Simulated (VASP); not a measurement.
Write the native input for VASP 6.6.1 that does the following.

* Task: single point
* Functional: r2SCAN0
* Potentials or basis: VASP PAW PBE potentials, release 64 (Pt, S, Te)
* Cutoff: 520 eV
* k mesh: 6 × 6 × 1
* Occupations: gaussian, width 0.01 eV
* Spin: no spin polarisation
* Dipole correction: yes
* Grid for exact exchange (PRECFOCK): Normal
* Further INCAR settings: ALGO = Normal; EDIFF = 1e-06; NBANDS = 18
* Share of exact exchange: 0.25

System: TePtS, a slab with vacuum.

```
Pt S Te
1.0
     3.77339    0.00000    0.00000
    -1.88669    3.26785    0.00000
     0.00000    0.00000   30.10577
Pt S Te
1 1 1
Direct
  0.00000 0.00000 0.30152
  0.33333 0.66667 0.34150
  0.66667 0.33333 0.25382
```

These files were run (other wordings do the same):

POSCAR

```
TePtS
1.0
    3.7733890957      0.0000000000      0.0000000000
   -1.8866945479      3.2678508152      0.0000000000
    0.0000000000      0.0000000000     30.1057745008
Pt S Te
1 1 1
Direct
    0.0000000000      0.0000000000      0.3015163018
    0.3333333333      0.6666666667      0.3415035443
    0.6666666667      0.3333333333      0.2538180678
```

INCAR.step1

```
SYSTEM = TePtS
PREC = Accurate
ENCUT = 520
EDIFF = 1E-5
ISMEAR = 0
SIGMA = 0.01
LREAL = .FALSE.
LASPH = .TRUE.
NELM = 80
ALGO = Normal
ISIF = 2
LWAVE = .TRUE.
LDIPOL = .TRUE.
IDIPOL = 3
DIPOL = 0.5 0.5 0.299
GGA = PE
NBANDS = 18
```

INCAR.step2

```
SYSTEM = TePtS
PREC = Accurate
ENCUT = 520
EDIFF = 1E-6
ISMEAR = 0
SIGMA = 0.01
LREAL = .FALSE.
LASPH = .TRUE.
NELM = 80
ALGO = Normal
ISIF = 2
LWAVE = .FALSE.
LCHARG = .TRUE.
LDIPOL = .TRUE.
IDIPOL = 3
DIPOL = 0.5 0.5 0.299
METAGGA = R2SCAN
LHFCALC = .TRUE.
AEXX = 0.25
LMIXTAU = .TRUE.
PRECFOCK = Normal
LELF = .TRUE.
LVHAR = .TRUE.
LVACPOTAV = .TRUE.
ISTART = 1
NBANDS = 18
```

KPOINTS

```
Automatic mesh
0
G
  6 6 1
  0 0 0
```

Potentials or basis: VASP PAW PBE potentials, release 64 (Pt, S, Te).

Launch:

```bash
$ cat potpaw_PBE.64/Pt/POTCAR potpaw_PBE.64/S/POTCAR potpaw_PBE.64/Te/POTCAR > POTCAR
$ cp INCAR.step1 INCAR
$ mpirun -np 1 vasp_std > vasp.out
$ cp INCAR.step2 INCAR
$ mpirun -np 1 vasp_std > vasp.out
```

Results of the run:

```
Largest force          : 0.448 eV/Å
Band gap on the k mesh : 2.25 eV (least direct gap 2.96 eV)
```

Caveat: the PAW data sets were made with another functional, which shifts forces and pressure a little; spin-orbit coupling is left out, which moves the levels of the heavy elements.

It took 91 min on 1 thread of Intel(R) Xeon(R) Platinum 8259CL CPU @ 2.50GHz (Skylake/Cascade Lake), with other jobs on the host, peak memory 0.58 GiB.
